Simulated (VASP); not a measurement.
# Ge in VASP: single point with revPBE+D3(BJ)

Aim: the single point of Ge with revPBE+D3(BJ).

Program: VASP 6.6.1. These are calculated values, not measurements. Logs are shortened: lines on timing, memory, paths and dates and some standing lists are left out, and cuts for length are marked.

## 1. The cell of the first run

The cell holds a sheet with vacuum, 2 atoms: a = 4.026 Å, b = 4.026 Å, c = 25.160 Å, α = 90.00°, β = 90.00°, γ = 120.00°.

## 2. Single point, revPBE+D3(BJ)

The input, INCAR:

```
SYSTEM = Ge
  PREC = Accurate
  ENCUT = 410
  EDIFF = 1E-6
  ISMEAR = 0
  SIGMA = 0.03
  LREAL = .FALSE.
  LASPH = .TRUE.
  NELM = 120
  ALGO = Normal
  ISIF = 2
  LWAVE = .FALSE.
  LCHARG = .FALSE.
  LDIPOL = .TRUE.
  IDIPOL = 3
  DIPOL = 0.5 0.5 0.292
  GGA = RE
  IVDW = 12
  NBANDS = 21
  GGA_COMPAT = .FALSE.
  NELMDL = -8
```

The input, KPOINTS:

```
regular mesh
0
G
  12 12 1
  0 0 0
```

The input, POSCAR:

```
Ge
1.0
    4.0255251618      0.0000000000      0.0000000000
   -2.0127625809      3.4862070537      0.0000000000
    0.0000000000      0.0000000000     25.1599999975
Ge
2
Direct
    0.3333333333      0.6666666667      0.2778106075
    0.6666666667      0.3333333333      0.3056552113
```

Potentials or basis: VASP PAW PBE potentials, release 64 (Ge_d).

Started as:

```
> cat potpaw_PBE.64/Ge_d/POTCAR > POTCAR
> mpirun -np 1 vasp_std > vasp.out
```

OUTCAR:

```text
SYSTEM = Ge
   PREC = Accurate
   ENCUT = 410
   EDIFF = 1E-6
   ISMEAR = 0
   LREAL = .FALSE.
   LASPH = .TRUE.
   NELM = 120
   ISIF = 2
   GGA = RE
   IVDW = 12
   NELMDL = -8
 IVDW          = 12

 ion  position               nearest neighbor table
   1  0.333  0.667  0.278-   2 2.43   2 2.43   2 2.43
   2  0.667  0.333  0.306-   1 2.43   1 2.43   1 2.43

  LATTYP: Found a hexagonal cell.
 ALAT       =     4.0255251618
 C/A-ratio  =     6.2501161926

  Lattice vectors:

 A1 = (   4.0255251618,   0.0000000000,   0.0000000000)
 A2 = (  -2.0127625809,   3.4862070537,   0.0000000000)
 A3 = (   0.0000000000,   0.0000000000,  25.1599999975)

Analysis of symmetry for initial positions (statically):
=====================================================================
 Subroutine PRICEL returns:
 Original cell was already a primitive cell.

 Routine SETGRP: Setting up the symmetry group for a
 hexagonal supercell.

 Subroutine GETGRP returns: Found 12 space group operations
 (whereof  6 operations were pure point group operations)
 out of a pool of 24 trial point group operations.

The static configuration has the point symmetry C_3v.
 The point group associated with its full space group is D_3d.

Analysis of symmetry for dynamics (positions and initial velocities):
=====================================================================
 Subroutine PRICEL returns:
 Original cell was already a primitive cell.

 Routine SETGRP: Setting up the symmetry group for a
 hexagonal supercell.

 Subroutine GETGRP returns: Found 12 space group operations
 (whereof  6 operations were pure point group operations)
 out of a pool of 24 trial point group operations.

The dynamic configuration has the point symmetry C_3v.
 The point group associated with its full space group is D_3d.

 Subroutine INISYM returns: Found 12 space group operations
 (whereof  6 operations are pure point group operations),
 and found     1 'primitive' translations

----------------------------------------------------------------------------------------

                                     Primitive cell

  volume of cell :     353.0908

  direct lattice vectors                    reciprocal lattice vectors
     4.025525162  0.000000000  0.000000000     0.248414793  0.143422348  0.000000000
    -2.012762581  3.486207054  0.000000000     0.000000000  0.286844695  0.000000000
     0.000000000  0.000000000 25.159999998     0.000000000  0.000000000  0.039745628

  length of vectors
     4.025525162  4.025525162 25.159999998     0.286844695  0.286844695  0.039745628

  position of ions in fractional coordinates (direct lattice)
     0.333333333  0.666666667  0.277810608
     0.666666667  0.333333333  0.305655211

  ion indices of the primitive-cell ions
   primitive index   ion index
                 1           1
                 2           2

----------------------------------------------------------------------------------------

 KPOINTS: regular mesh

Automatic generation of k-mesh.
 Grid dimensions read from file:
 generate k-points for:   12   12    1

 Generating k-lattice:

  Cartesian coordinates                     Fractional coordinates (reciprocal lattice)
     0.020701233  0.011951862  0.000000000     0.083333333  0.000000000  0.000000000
     0.000000000  0.023903725  0.000000000     0.000000000  0.083333333  0.000000000
     0.000000000  0.000000000  0.039745628     0.000000000  0.000000000  1.000000000

  Length of vectors
     0.023903725  0.023903725  0.039745628

  Shift w.r.t. Gamma in fractional coordinates (k-lattice)
     0.000000000  0.000000000  0.000000000

 Subroutine IBZKPT returns following result:
 ===========================================

 Found     19 irreducible k-points:

 Following reciprocal coordinates:
            Coordinates               Weight
  0.000000  0.000000  0.000000      1.000000
  0.083333  0.000000  0.000000      6.000000
  0.166667  0.000000  0.000000      6.000000
  0.250000  0.000000  0.000000      6.000000
  0.333333  0.000000  0.000000      6.000000
  0.416667  0.000000  0.000000      6.000000
[... 11 lines left out ...]
  0.333333  0.250000  0.000000     12.000000
  0.333333  0.333333  0.000000      2.000000
   k-points           NKPTS =     19   k-points in BZ     NKDIM =     19   number of bands    NBANDS=     21
   number of dos      NEDOS =    301   number of ions     NIONS =      2
   total plane-waves  NPLWV = 131712
   dimension x,y,z NGX =    28 NGY =   28 NGZ =  168
   dimension x,y,z NGXF=    56 NGYF=   56 NGZF=  336
   ions per type =               2
   NGX,Y,Z   is equivalent  to a cutoff of  11.56, 11.56, 11.10 a.u.
   NGXF,Y,Z  is equivalent  to a cutoff of  23.13, 23.13, 22.20 a.u.
 SYSTEM =  Ge
   PREC   = accura    normal or accurate (medium, high low for compatibility)
   ISTART =      0    job   : 0-new  1-cont  2-samecut
   ICHARG =      2    charge: 1-file 2-atom 10-const
   ISPIN  =      1    spin polarized calculation?
   LNONCOLLINEAR =      F non collinear calculations
   LSORBIT =      F    spin-orbit coupling
   LASPH  =      T    aspherical Exc in radial PAW
   ENCUT  =  410.0 eV  30.13 Ry    5.49 a.u.   6.65  6.65 41.54*2*pi/ulx,y,z
   NELM   =    120;   NELMIN=  2; NELMDL= -8     # of ELM steps
   EDIFF  = 0.1E-05   stopping-criterion for ELM
   LREAL  =      F    real-space projection
   EDIFFG = 0.1E-04   stopping-criterion for IOM
   NSW    =      0    number of steps for IOM
   IBRION =     -1    ionic relax: 0-MD 1-quasi-New 2-CG
   NFREE  =      0    steps in history (QN), initial steepest desc. (CG)
   ISIF   =      2    stress and relaxation
   ISYM   =      2    0-nonsym 1-usesym 2-fastsym
   POTIM  = 0.5000    time-step for ionic-motion
   TEBEG  =    0.0;   TEEND  =   0.0 temperature during run
   PSTRESS=    0.0 pullay stress
   NELECT =      28.0000    total number of electrons
   NUPDOWN=      -1.0000    fix difference up-down
   EMIN   =  10.00;   EMAX   =-10.00  energy-range for DOS
   EFERMI =   0.00;   METHOD = LEGACY
   ISMEAR =     0;   SIGMA  =   0.03  broadening in eV -4-tet -1-fermi 0-gaus
   EFERMI_NEDOS =   21; number of points for ismear=-14 and -15
   IALGO  =     38    algorithm
   IMIX   =      4    mixing-type and parameters
     AMIX     =   0.40;   BMIX     =  1.00
     AMIX_MAG =   1.60;   BMIX_MAG =  1.00
  volume/ion in A,a.u.               =     176.55      1191.39
  Fermi-wavevector in a.u.,A,eV,Ry     =   0.703340  1.329120  6.730630  0.494687
  Thomas-Fermi vector in A             =   1.788284
   LORBIT       =      0    0 simple, 1 ext, 2 COOP (PROOUT), +10 PAW based schemes
   GGA     = RE    functional components
   LHFCALC =     F    Hartree Fock is set to
   AEXX    =    0.0000 exact exchange contribution
   IVDW    =    12    specifies the selected vdW correction
   LEPSILON=     F    determine dielectric tensor
   LRPA    =     F    only Hartree local field effects (RPA)
 non-spin polarized calculation
 Gauss-broadening in eV      SIGMA  =   0.03
  energy-cutoff  :      410.00
  volume of cell :      353.09
 maximum number of plane-waves:      6719
 NGX is ok and might be reduce to    28

 dipolmoment           0.000000      0.000000     -0.000002 electrons x Angstroem

 number of electron      27.9999990 magnetization

 dipolmoment           0.000000      0.000000      0.000000 electrons x Angstroem

 Free energy of the ion-electron system (eV)
  ---------------------------------------------------
  ext. energy  EPLUGINS =         0.00000000
  ---------------------------------------------------
  free energy    TOTEN  =        -7.61888307 eV

  energy without entropy =       -7.61841291  energy(sigma->0) =       -7.61864799

 E-fermi :  -3.2077     XC(G=0):  -1.8266

 val. band max:       -3.2077146001   @ k =   0.3333   0.3333   0.0000
 cond. band min:      -3.2077129889   @ k =   0.3333   0.3333   0.0000
 fundamental gap:      0.0000016112
 Fermi energy:        -3.2077137945

 k-point     1 :       0.0000    0.0000    0.0000
  band No.  band energies     occupation
      1     -27.7053      2.00000
      2     -27.7053      2.00000
      3     -27.6552      2.00000
      4     -27.6552      2.00000
      5     -27.6530      2.00000
      6     -27.5916      2.00000
[... 13 lines left out ...]
     20       1.1381      0.00000
     21       1.5959      0.00000

 k-point     2 :       0.0833    0.0000    0.0000
  band No.  band energies     occupation
      1     -27.7091      2.00000
      2     -27.7078      2.00000
      3     -27.6642      2.00000
      4     -27.6513      2.00000
      5     -27.6415      2.00000
      6     -27.5871      2.00000
[... 13 lines left out ...]
     20       1.2193      0.00000
     21       1.6575      0.00000

 k-point     3 :       0.1667    0.0000    0.0000
  band No.  band energies     occupation
      1     -27.7164      2.00000
      2     -27.7129      2.00000
      3     -27.6736      2.00000
      4     -27.6426      2.00000
      5     -27.6289      2.00000
      6     -27.5741      2.00000
[... 13 lines left out ...]
     20       1.7512      0.00000
     21       1.8440      0.00000
[... 337 lines left out ...]
 k-point    18 :       0.3333    0.2500    0.0000
  band No.  band energies     occupation
      1     -27.7414      2.00000
      2     -27.7140      2.00000
      3     -27.7089      2.00000
      4     -27.6155      2.00000
      5     -27.5683      2.00000
      6     -27.5471      2.00000
[... 13 lines left out ...]
     20       3.8981      0.00000
     21       4.1074      0.00000

 k-point    19 :       0.3333    0.3333    0.0000
  band No.  band energies     occupation
      1     -27.7440      2.00000
      2     -27.7117      2.00000
      3     -27.7117      2.00000
      4     -27.6130      2.00000
      5     -27.5526      2.00000
      6     -27.5492      2.00000
[... 13 lines left out ...]
     20       3.6939      0.00000
     21       3.9457      0.00000

------------------------ aborting loop because EDIFF is reached ----------------------------------------

 vacuum level on the upper side and lower side of the slab       (xc-potential included)        -0.010        -0.010

 Edisp (eV)   -0.61157

 E8    (eV) :    -0.4490

  FORCE on cell =-STRESS in cart. coord.  units (eV):
  Direction    XX          YY          ZZ          XY          YZ          ZX
  --------------------------------------------------------------------------------------
  -------------------------------------------------------------------------------------
  Total      -0.13656    -0.13656    -0.11982     0.00000     0.00000    -0.00000
  in kB      -0.61965    -0.61965    -0.54369     0.00000     0.00000    -0.00000
  external pressure =       -0.59 kB  Pullay stress =        0.00 kB

 VOLUME and BASIS-vectors are now :
 -----------------------------------------------------------------------------
  energy-cutoff  :      410.00
  volume of cell :      353.09
      direct lattice vectors                 reciprocal lattice vectors
     4.025525162  0.000000000  0.000000000     0.248414793  0.143422348  0.000000000
    -2.012762581  3.486207054  0.000000000     0.000000000  0.286844695  0.000000000
     0.000000000  0.000000000 25.159999998     0.000000000  0.000000000  0.039745628

 POSITION                                       TOTAL-FORCE (eV/Angst)
 -----------------------------------------------------------------------------------
     -0.00000      2.32414      6.98971         0.000000     -0.000000      0.002349
      2.01276      1.16207      7.69029        -0.000000      0.000000     -0.002349
 -----------------------------------------------------------------------------------
    total drift:                               -0.000000      0.000000     -0.000011

  FREE ENERGIE OF THE ION-ELECTRON SYSTEM (eV)
  ---------------------------------------------------
  free  energy   TOTEN  =        -8.2304485208 eV

  energy  without entropy=       -8.2299783628  energy(sigma->0) =       -8.23021344

 vacuum level on the upper side and lower side of the slab         1.159         1.159
```

Wall time 2.4 min (1 thread of Intel Xeon (Emerald Rapids), shared host); peak memory 0.38 GiB.

Results:

| Quantity | Value |
| --- | --- |
| Free energy | -8.2304 eV |
| Band gap on the k mesh | zero (filled and empty bands touch) |
| Dispersion energy per atom | -0.306 eV |

Forces in eV/Å, atoms in the order of the input:
```
Ge   0.000  0.000  0.002
Ge   0.000  0.000 -0.002
```

Levels at points of the mesh, in eV from the Fermi level:
| k point | band 12 | band 13 | band 14 | band 15 | band 16 | band 17 |
| --- | --- | --- | --- | --- | --- | --- |
| (0.00, 0.00, 0.00) | -3.52 | -0.40 | -0.40 | 0.69 | 2.30 | 3.93 |
| (0.50, 0.00, 0.00) | -7.35 | -1.95 | -1.16 | 0.70 | 1.75 | 5.48 |

Caveat: the PAW data sets were made with another functional, which shifts forces and pressure a little.
